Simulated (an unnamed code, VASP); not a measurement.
# SnTe3As in VASP and in the unnamed code

```
CELL_PARAMETERS angstrom
5.64712 0.00000 0.00000
0.00000 5.64712 0.00000
0.00000 0.00000 5.64712
ATOMIC_POSITIONS crystal
Sn 0.00000 0.00000 0.00000
Te 0.50000 0.00000 0.00000
Te 0.00000 0.50000 0.00000
Te 0.00000 0.00000 0.50000
As 0.50000 0.50000 0.50000
```

Alike in both runs: functional PBE; k mesh 8 × 8 × 8; occupations gaussian, width 0.1 eV; no spin polarisation.

The unnamed code relaxed the structure, and its values are those at the end. VASP's run is a single point on that final structure, the one shown.

|  | VASP | unnamed code |
| --- | --- | --- |
| version | VASP 6.6.1 | unnamed code |
| potentials or method | VASP PAW PBE potentials, release 64 (Sn_d, Te, As) | scalar-relativistic, plane waves, PAW |
| plane-wave cutoff (eV) | 500 | 420 |
| valence electrons in the cell | 37 | 77 |

|  | VASP | unnamed code | unnamed code less VASP |
| --- | --- | --- | --- |
| gap on the k mesh at the Fermi level (eV) | none | none | - |
| pressure (GPa) | -0.1 | 0.0 | +0.04 |

A gap of «none» marks a metal or a gap that the smearing closes. VASP's potentials hold 37 valence electrons a cell and the unnamed code's 77, so a difference there can come from the potentials and not from the codes.

Neither program's run includes spin-orbit coupling.

Cost of the runs:

|  | VASP | unnamed code |
| --- | --- | --- |
| wall time | not given | 77 s |
| run on | 1 core | 1 thread |
| processor | Intel Xeon 8259CL | Intel Xeon at 2.7 GHz |
| launch command | `mpirun -np 1 vasp_std > vasp.out` | `dft run input.yaml --threads 1 --pin off --max-ram 2560MiB --backend cpu --events-out ev --progress --plain --runs-dir out` |

Each run was timed once on a host shared with other jobs, which can slow it. The unnamed code's time covers its whole relaxation, of 3 steps. The unnamed code was a development build. These times show the scale of the cost.
